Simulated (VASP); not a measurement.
Set up this calculation in VASP 6.6.1, as the native input.

* Task: single point
* Functional: PBE
* Potentials or basis: VASP PAW PBE potentials, release 64 (Ti_sv, Te)
* Cutoff: 520 eV
* k mesh: 12 × 12 × 8
* Occupations: gaussian, width 0.15 eV
* Spin: no spin polarisation
* Dipole correction: no
* Further INCAR settings: ALGO = Normal; EDIFF = 1e-06; NBANDS = 19

The structure of TiTe2 lies in POSCAR:

```
TiTe2
1.0
    3.8714259098      0.0000000000      0.0000000000
   -1.9357129549      3.3527531868      0.0000000000
    0.0000000000      0.0000000000      6.8229000000
Ti Te
1 2
Direct
    0.0000000000      0.0000000000      0.0000000000
    0.6666666667      0.3333333333      0.2628000000
    0.3333333333      0.6666666667      0.7372000000
```

This cell differs from its parent crystal: strain +0.025 along x and y, +0.050 along z.

These files were run (other wordings do the same):

INCAR

```
  PREC = Accurate
  ENCUT = 520
  EDIFF = 1E-6
  ISMEAR = 0
  SIGMA = 0.15
  LREAL = False
  LASPH = True
  NELM = 60
  ALGO = Normal
  ISIF = 2
  LWAVE = False
  LCHARG = False
  GGA = PE
  NBANDS = 19
```

KPOINTS

```
Automatic mesh
0
Gamma
  12 12 8
```

Potentials or basis: VASP PAW PBE potentials, release 64 (Ti_sv, Te).

Command:

```console
$ cat potpaw_PBE.64/Ti_sv/POTCAR potpaw_PBE.64/Te/POTCAR > POTCAR
$ mpirun -np 1 vasp_std > vasp.out
```

It gave:

The pressure is -4.4 GPa, the largest force is 0.792 eV/Å and the band gap on the k mesh is zero (bands 12 and 13 overlap by 0.58 eV).

Caveat: the cell differs from its parent crystal (strain +0.025 along x and y, +0.050 along z); the cell stands under tension; spin-orbit coupling is left out, which moves the levels of the heavy elements; this functional lacks dispersion, which binds layers or chains, so the pressure and a relaxed spacing across them are unreliable.

Wall time 2.4 min on 1 thread of Intel(R) Xeon(R) 6975P-C (Granite Rapids) (shared host), peak memory 0.36 GiB.
